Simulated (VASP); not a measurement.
# B24HN24 (a cell with a defect) in VASP: single point with PBE+D3(BJ)

Aim: the single point of B24HN24 (a cell with a defect) with PBE+D3(BJ).

Program: VASP 6.6.1. These are calculated values, not measurements. Logs are shortened: lines on timing, memory, paths and dates and some standing lists are left out, and cuts for length are marked.

## Step 1: The cell of the first run

The cell holds a defect, 49 atoms: a = 7.964 Å, b = 7.964 Å, c = 8.684 Å, α = 105.79°, β = 105.79°, γ = 114.00°.

## Step 2: Single point, PBE+D3(BJ) (with an interstitial atom, then relaxed in part)

Contents of INCAR:

```
SYSTEM = B24HN24
ALGO = Normal
EDIFF = 1E-6
ENCUT = 520
GGA = PE
ISIF = 2
ISMEAR = 0
IVDW = 12
LASPH = .True.
LCHARG = .True.
LELF = .True.
LREAL = Auto
LVHAR = .True.
LWAVE = .False.
NBANDS = 126
NELECT = 192.0
NELM = 60
PREC = Accurate
SIGMA = 0.01
```

Contents of KPOINTS:

```
Automatic mesh
0
Gamma
  2 2 2
  0.5 0.5 0.5
```

Contents of POSCAR:

```
B24HN24
1.0
    0.0000000000     -6.6789644132      4.3376638254
    0.0000000000      6.6789644132      4.3376638254
   -7.5230548018      0.0000000000     -4.3376638254
B N H
24 24 1
Direct
    0.7049740704      0.2182164032      0.8388050376
    0.1330125797      0.1381038460      0.8314641853
    0.7110155124      0.2118557177      0.3387498865
    0.1312366616      0.1257157666      0.3328961166
    0.8764507527      0.3800138432      0.1725101110
    0.2966033171      0.2940926622      0.1651149069
    0.0434574309      0.5472968426      1.0055351542
    0.6295282648      0.6269131374      0.8314904287
    0.4661402434      0.4602865550      0.9982917410
    0.2108424857      0.7125953479      0.8386981856
    0.8769560638      0.3801860074      0.6718147977
    0.2994930338      0.2933402839      0.6646566078
    0.0440245329      0.5453666039      0.5051786900
    0.6300251693      0.6240308382      0.3300195132
    0.4633485823      0.4572390328      0.4967673242
    0.2106905313      0.7119277407      0.3385294522
    0.7977196594      0.7923120817      0.1661820437
    0.3777223511      0.8786265093      0.1721258821
   -0.0414033423     -0.0350388475      1.0052596050
    0.5428700876      0.0469457849      1.0057987857
    0.7853877530      0.7904430048      0.6576063945
    0.3756587600      0.8799406895      0.6715494507
   -0.0368199867     -0.0397336916      0.4978379988
    0.5429854287      0.0457129093      0.5047646193
    1.0430363186      0.5467544139      0.8386553131
    0.4650073746      0.4597888987      0.8314936038
    1.0441119649      0.5453319010      0.3386579124
    0.4634723308      0.4585244293      0.3308264502
    0.2108468503      0.7120042441      0.1719798792
    0.6318487540      0.6248592844      0.1648110135
    0.3766749209      0.8795677750      1.0053138554
    0.9395487049      0.9838146671      0.8313274020
    0.7962219187      0.7941179037      0.9988102800
    0.5416493622      1.0481382229      0.8386601348
    0.2097008297      0.7132211859      0.6720270360
    0.6294423296      0.6262242022      0.6641806944
    0.3770244716      0.8791220951      0.5053160079
    0.9639438232      0.9594116156      0.3321608716
    0.7958364709      0.7928320340      0.4975826947
    0.5445242967      1.0449466278      0.3386655102
    0.1291803973      0.1272582742      0.1653620493
    0.7102774233      0.2125534087      0.1719889783
    0.2970215415      0.2940817761      0.9980218445
    0.8750724219      0.3810866298      1.0052479136
    0.1306708093      0.1274071892      0.6649579519
    0.7092240482      0.2137504684      0.6721614918
    0.2986748139      0.2913650188      0.4981575112
    0.8776325624      0.3785446070      0.5053350898
    0.8608907532      0.0623594938      0.8298460367
```

Potentials or basis: VASP PAW PBE potentials, release 64 (B, N, H).

Launch:

```bash
$ cat potpaw_PBE.64/B/POTCAR potpaw_PBE.64/N/POTCAR potpaw_PBE.64/H/POTCAR > POTCAR
$ mpirun -np 1 vasp_std > vasp.out
```

OUTCAR:

```text
SYSTEM = B24HN24
   EDIFF = 1E-6
   ENCUT = 520
   GGA = PE
   ISIF = 2
   ISMEAR = 0
   IVDW = 12
   LASPH = .True.
   LREAL = Auto
   NELECT = 192.0
   NELM = 60
   PREC = Accurate
 IVDW          = 12

 ion  position               nearest neighbor table
   1  0.705  0.218  0.839-  34 1.45  44 1.45  46 1.45
   2  0.133  0.138  0.831-  45 1.42  43 1.42  32 1.53
   3  0.711  0.212  0.339-  40 1.45  48 1.45  42 1.45
   4  0.131  0.126  0.333-  47 1.44  38 1.44  41 1.45
   5  0.876  0.380  0.173-  27 1.44  42 1.44  44 1.45
   6  0.297  0.294  0.165-  28 1.44  41 1.45  43 1.45
[... 23 lines left out ...]
  30  0.632  0.625  0.165-  17 1.44   9 1.44  14 1.44
  31  0.377  0.880  0.005-  20 1.44  10 1.45  18 1.45
  32  0.940  0.984  0.831-  49 1.05   2 1.53  19 1.53  21 1.53
  33  0.796  0.794  0.999-  19 1.42   8 1.45  17 1.45
  34  0.542  0.048  0.839-   1 1.45  22 1.45  20 1.45
  35  0.210  0.713  0.672-  22 1.45  10 1.45  13 1.45
  36  0.629  0.626  0.664-  21 1.42   8 1.45  15 1.45
  37  0.377  0.879  0.505-  22 1.44  24 1.44  16 1.45
  38  0.964  0.959  0.332-  23 1.44   4 1.44  17 1.44
[... 8 lines left out ...]
  47  0.299  0.291  0.498-  12 1.44  15 1.44   4 1.44
  48  0.878  0.379  0.505-  11 1.44  13 1.45   3 1.45
  49  0.861  0.062  0.830-  32 1.05

  LATTYP: Found a face centered orthorhombic cell.
 ALAT       =     8.6753276508
 B/A-ratio  =     1.5397607288
 C/A-ratio  =     1.7343563505

  Lattice vectors:

 A1 = (  -7.5230548018,   6.6789644132,   0.0000000000)
 A2 = (  -7.5230548018,   0.0000000000,   4.3376638254)
 A3 = (   0.0000000000,   6.6789644132,   4.3376638254)

Analysis of symmetry for initial positions (statically):
=====================================================================
 Subroutine PRICEL returns:
 Original cell was already a primitive cell.

 Routine SETGRP: Setting up the symmetry group for a
 face centered orthorhombic supercell.

 Subroutine GETGRP returns: Found  1 space group operations
 (whereof  1 operations were pure point group operations)
 out of a pool of  8 trial point group operations.

The static configuration has the point symmetry C_1 .

Analysis of symmetry for dynamics (positions and initial velocities):
=====================================================================
 Subroutine PRICEL returns:
 Original cell was already a primitive cell.

 Routine SETGRP: Setting up the symmetry group for a
 face centered orthorhombic supercell.

 Subroutine GETGRP returns: Found  1 space group operations
 (whereof  1 operations were pure point group operations)
 out of a pool of  8 trial point group operations.

The dynamic configuration has the point symmetry C_1 .
[... 178 lines left out ...]
   ISIF   =      2    stress and relaxation
   ISYM   =      2    0-nonsym 1-usesym 2-fastsym
   POTIM  = 0.5000    time-step for ionic-motion
   TEBEG  =    0.0;   TEEND  =   0.0 temperature during run
   PSTRESS=    0.0 pullay stress
   NELECT =     192.0000    total number of electrons
   NUPDOWN=      -1.0000    fix difference up-down
   EMIN   =  10.00;   EMAX   =-10.00  energy-range for DOS
   EFERMI =   0.00;   METHOD = LEGACY
   ISMEAR =     0;   SIGMA  =   0.01  broadening in eV -4-tet -1-fermi 0-gaus
   EFERMI_NEDOS =   21; number of points for ismear=-14 and -15
   IALGO  =     38    algorithm
   IMIX   =      4    mixing-type and parameters
     AMIX     =   0.40;   BMIX     =  1.00
     AMIX_MAG =   1.60;   BMIX_MAG =  1.00
  volume/ion in A,a.u.               =       8.90        60.03
  Fermi-wavevector in a.u.,A,eV,Ry     =   1.245601  2.353844 21.109725  1.551521
  Thomas-Fermi vector in A             =   2.379816
   LORBIT       =      0    0 simple, 1 ext, 2 COOP (PROOUT), +10 PAW based schemes
   GGA     = PE    functional components
   LHFCALC =     F    Hartree Fock is set to
   AEXX    =    0.0000 exact exchange contribution
   IVDW    =    12    specifies the selected vdW correction
   LEPSILON=     F    determine dielectric tensor
   LRPA    =     F    only Hartree local field effects (RPA)
 non-spin polarized calculation
 Gauss-broadening in eV      SIGMA  =   0.01
  energy-cutoff  :      520.00
  volume of cell :      435.90
 maximum number of plane-waves:     11744
   NGX = 29   NGY = 29   NGZ = 33

 number of electron     192.0000003 magnetization

 Free energy of the ion-electron system (eV)
  ---------------------------------------------------
  ext. energy  EPLUGINS =         0.00000000
  ---------------------------------------------------
  free energy    TOTEN  =      -428.15487235 eV

  energy without entropy =     -428.15487235  energy(sigma->0) =     -428.15487235

 E-fermi :   2.4457     XC(G=0): -10.0313

 val. band max:        2.3818322879   @ k =  -0.2500   0.2500  -0.2500
 cond. band min:       6.2748479239   @ k =  -0.2500   0.2500  -0.2500
 fundamental gap:      3.8930156360
 Fermi energy:         2.4457145218

 k-point     1 :       0.2500    0.2500    0.2500
  band No.  band energies     occupation
      1     -16.1016      2.00000
      2     -15.1871      2.00000
      3     -14.9590      2.00000
      4     -14.7688      2.00000
      5     -14.4053      2.00000
      6     -14.3115      2.00000
[... 433 lines left out ...]
    107       8.1450      0.00000
    108       8.2034      0.00000
 [bands above 108 left out]

------------------------ aborting loop because EDIFF is reached ----------------------------------------

 Edisp (eV)   -6.84901

 E8    (eV) :    -1.9989

  FORCE on cell =-STRESS in cart. coord.  units (eV):
  Direction    XX          YY          ZZ          XY          YZ          ZX
  --------------------------------------------------------------------------------------
  -------------------------------------------------------------------------------------
  Total      -4.98546    -8.98528    -2.57083    -0.06182    -0.03436     0.10155
  in kB     -18.32426   -33.02578    -9.44919    -0.22723    -0.12629     0.37324
  external pressure =      -20.27 kB  Pullay stress =        0.00 kB

 VOLUME and BASIS-vectors are now :
 -----------------------------------------------------------------------------
  energy-cutoff  :      520.00
  volume of cell :      435.90
      direct lattice vectors                 reciprocal lattice vectors
     0.000000000 -6.678964413  4.337663825    -0.066462363 -0.074861905  0.115269422
     0.000000000  6.678964413  4.337663825    -0.066462363  0.074861905  0.115269422
    -7.523054802  0.000000000 -4.337663825    -0.132924726  0.000000000  0.000000000

 POSITION                                       TOTAL-FORCE (eV/Angst)
 -----------------------------------------------------------------------------------
     -6.31038     -3.25104      0.36604         0.005701      0.010004      0.001102
     -6.25515      0.03400     -2.43060        -0.000074     -0.000270     -0.002204
     -2.54843     -3.33387      2.53372         0.002080     -0.002350     -0.001279
     -2.50440     -0.03687     -0.32942        -0.004617      0.001534     -0.002108
     -1.29780     -3.31568      4.70183        -0.004158     -0.003839      0.000299
     -1.24217     -0.01677      1.84603        -0.002505     -0.002467     -0.001311
[... 41 lines left out ...]
     -3.80166     -3.33339      3.25690         0.001425     -0.003502      0.001198
     -6.24298     -5.33336      0.40516        -0.003611      0.047078      0.000226
 -----------------------------------------------------------------------------------
    total drift:                                0.001837     -0.000338     -0.005838

  FREE ENERGIE OF THE ION-ELECTRON SYSTEM (eV)
  ---------------------------------------------------
  free  energy   TOTEN  =      -435.0038810046 eV

  energy  without entropy=     -435.0038810046  energy(sigma->0) =     -435.00388100
```

Wall time 15 min (1 thread of Intel Xeon 8259CL, shared host); peak memory 0.61 GiB.

What came out:

```
Free energy                : -435.0039 eV
Largest force              : 0.047 eV/Å
Dispersion energy per atom : -0.140 eV
```

Forces on the atoms (eV/Å):
```
B    0.006  0.010  0.001
B    0.000  0.000 -0.002
B    0.002 -0.002 -0.001
B   -0.005  0.002 -0.002
B   -0.004 -0.004  0.000
B   -0.003 -0.002 -0.001
B   -0.002  0.003  0.006
B   -0.002 -0.004  0.001
B   -0.005  0.001 -0.001
B    0.001  0.007  0.000
B    0.007  0.005  0.002
B    0.000  0.004 -0.004
B    0.005 -0.003  0.001
B    0.001  0.003 -0.001
B    0.003  0.002 -0.002
B   -0.004 -0.005 -0.002
B   -0.008  0.000 -0.004
B    0.000 -0.001  0.002
B   -0.004 -0.005  0.004
B   -0.002  0.003  0.003
B    0.001 -0.003  0.005
B    0.006  0.004  0.000
B   -0.001  0.000 -0.004
B    0.006 -0.003 -0.002
N    0.001 -0.004 -0.001
N   -0.002  0.006 -0.009
N    0.003 -0.002  0.003
N   -0.001  0.001  0.002
N    0.003 -0.003  0.000
N    0.000  0.000 -0.004
N    0.002 -0.008  0.001
N   -0.001 -0.028  0.000
N    0.003  0.004  0.006
N    0.001 -0.010  0.010
N    0.003 -0.009  0.004
N   -0.006  0.006  0.003
N    0.003  0.000  0.004
N    0.000  0.000  0.002
N   -0.010  0.000  0.000
N    0.002 -0.002  0.001
N    0.010 -0.002  0.000
N   -0.001 -0.002  0.002
N    0.000  0.005 -0.011
N    0.002 -0.010  0.000
N   -0.003  0.007 -0.010
N   -0.001 -0.007  0.000
N   -0.002  0.001 -0.001
N    0.001 -0.004  0.001
H   -0.004  0.047  0.000
```

Caveat: the cell carries a net charge on a neutralising background, which shifts energy and pressure; the cell differs from its parent crystal (with an interstitial atom, then relaxed in part); the cell is charged against a uniform background, so pressure and absolute levels hang on convention.
